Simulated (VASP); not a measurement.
Here is a VASP 6.6.1 calculation.

File INCAR:

```
  PREC = Accurate
  ENCUT = 520
  EDIFF = 1E-6
  ISMEAR = 0
  SIGMA = 0.02
  LREAL = F
  LASPH = T
  NELM = 80
  ALGO = Normal
  ISIF = 2
  LWAVE = F
  LCHARG = F
  GGA = PS
  NBANDS = 26
```

Contents of KPOINTS:

```
Automatic mesh
0
Gamma
  15 15 8
```

Contents of POSCAR:

```
CdSe
1.0
    4.3020373087      0.0000000000      0.0000000000
   -2.1510186543      3.7256735973      0.0000000000
    0.0000000000      0.0000000000      7.0215914313
Cd Se
2 2
Direct
    0.6666666667      0.3333333333      0.5001049934
    0.3333333333      0.6666666667      1.0001049934
    0.6666666667      0.3333333333      0.8757550066
    0.3333333333      0.6666666667      0.3757550066
```

Potentials or basis: VASP PAW PBE potentials, release 64 (Cd, Se).

Command:

```sh
$ cat potpaw_PBE.64/Cd/POTCAR potpaw_PBE.64/Se/POTCAR > POTCAR
$ mpirun -np 1 vasp_std > vasp.out
```

(1) What does it give for the pressure?

(2) Estimate the band gap on the k mesh.

Answers

(1) 0.3 GPa.

(2) 0.54 eV.

Caveat: semilocal functionals underestimate gaps, and a narrow one can read as zero; the PAW data sets were made with another functional, which shifts forces and pressure a little.

The PBEsol single point behind this (4 atoms in its input) took 2.8 min (wall time) on one MPI rank of Intel Xeon Platinum 8488C (Sapphire Rapids). The host was shared with other jobs.
